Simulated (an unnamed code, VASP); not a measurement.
Two plane-wave programs on Sc3Al

INCAR

```
SYSTEM = Sc3Al
PREC     = Accurate       ! precision mode
ENCUT    = 520            ! plane-wave cutoff, eV
EDIFF    = 1E-6           ! SCF threshold, eV
ISMEAR   = 0              ! smearing method
SIGMA    = 0.15           ! smearing width, eV
LREAL    = .False.        ! projectors in reciprocal space
LASPH    = .True.         ! aspherical terms in the spheres
NELM     = 80             ! most SCF steps
ALGO     = Fast           ! electronic algorithm
ISIF     = 2              ! what is computed and relaxed
LWAVE    = .False.        ! write WAVECAR
LCHARG   = .True.         ! write CHGCAR
GGA      = PS             ! functional
LELF     = .True.         ! ELF
LVHAR    = .True.       
NBANDS   = 26             ! bands
```

KPOINTS

```
Automatic mesh
0
Gamma
  12 12 12
  0 0 0
```

POSCAR

```
Sc3Al
1.0
    4.4347311446      0.0000000000      0.0000000000
    0.0000000000      4.4347311446      0.0000000000
    0.0000000000      0.0000000000      4.2573418988
Sc Al
3 1
Direct
    0.5000000000      0.0000000000      0.5000000000
    0.0000000000      0.5000000000      0.5000000000
    0.5000000000      0.5000000000      0.0000000000
    0.0000000000      0.0000000000      0.0000000000
```

Input for the unnamed code:

```yaml
crystal:
  lattice:
    - [4.4347311446, 0.0, 0.0]
    - [0.0, 4.4347311446, 0.0]
    - [0.0, 0.0, 4.2573418988]
  atoms:
    - { symbol: Sc, position: [0.5, 0.0, 0.5] }
    - { symbol: Sc, position: [0.0, 0.5, 0.5] }
    - { symbol: Sc, position: [0.5, 0.5, 0.0] }
    - { symbol: Al, position: [0.0, 0.0, 0.0] }
basis:
  ecutwfc: 420
kpoints:
  mp_grid: { grid: [12, 12, 12] }
hamiltonian:
  xc: pbesol
scf:
  occupations: { method: gaussian, width: 0.15 }
output:
  forces: true
  stress: true
  eigenvalues: true
```

Alike in both runs: task single point; functional PBEsol; k mesh 12 × 12 × 12; occupations gaussian, width 0.15 eV; no spin polarisation.

|  | VASP | unnamed code |
| --- | --- | --- |
| version | VASP 6.6.1 | unnamed code |
| potentials or method | VASP PAW PBE potentials, release 64 (Sc_sv, Al) | scalar-relativistic, plane waves, PAW |
| plane-wave cutoff (eV) | 520 | 420 |
| valence electrons in the cell | 36 | 36 |

```csv
,VASP,unnamed code,unnamed code less VASP
gap on the k mesh at the Fermi level (eV),none,none,-
pressure (GPa),0.1,0.1,-0.07
"traceless stress, the component that is largest in VASP (GPa)",1.71,1.71,-0.004
```

VASP's potentials were made for PBE, not for PBEsol. A gap of «none» marks a metal or a gap that the smearing closes.

How long it took:

|  | unnamed code | VASP |
| --- | --- | --- |
| wall time | 19 s | not given |
| run on | 1 thread | 1 core |
| processor | Intel Xeon at 2.7 GHz | Intel Xeon 6975P-C (Granite Rapids) |
| launch command | `dft run input.yaml --threads 1 --pin off --max-ram 2560MiB --backend cpu --events-out ev --progress --plain --runs-dir out` | `mpirun -np 1 vasp_std > vasp.out` |

Each time is that of a single run on a host shared with other jobs, which can slow it. A run may also have computed things that aren't shown. The unnamed code was a development build.
